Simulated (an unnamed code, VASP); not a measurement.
**Si2MoN4 in VASP and in the unnamed code**

```
CELL_PARAMETERS angstrom
2.86411 0.00000 0.00000
-1.43205 2.50544 0.00000
0.00000 0.00000 37.67410
ATOMIC_POSITIONS crystal
Mo 0.00142 0.00283 0.34506
N 0.33434 0.66869 0.37821
N 0.33434 0.66869 0.31191
N 0.66529 0.33059 0.43756
N 0.66529 0.33059 0.25257
Si 0.33299 0.66597 0.42426
Si 0.33299 0.66597 0.26587
```

Change from the starting cell: uniaxial_x strain -1.0%.

Alike in both runs: task single point; functional PBE; k mesh 12 × 12 × 1; occupations fermi-dirac, width 0.02 eV; no spin polarisation.

|  | VASP | unnamed code |
| --- | --- | --- |
| version | VASP 6.6.1 | unnamed code |
| potentials or method | VASP PAW PBE potentials, release 64 (Mo_sv, N, Si) | plane waves, PAW |
| plane-wave cutoff (eV) | 520 | 420 |
| valence electrons in the cell | 42 | 42 |

|  | VASP | unnamed code | unnamed code less VASP |
| --- | --- | --- | --- |
| gap on the k mesh at the Fermi level (eV) | 1.93 | 1.92 | -0.003 |
| rms of the force components (eV/Å) | 0.105 | 0.115 | +0.0096 |

Run times:

- unnamed code: 16 s of wall time on 2 threads of an AMD EPYC 7R13 (Zen 3), started by `dft run input.yaml --threads 2 --pin off --max-ram 29491MiB --backend cpu --events-out ev --progress --plain --runs-dir out`.

Each time is that of a single run on a shared host, so it is rough. A time includes anything else that the run computed. The unnamed code was a development build.
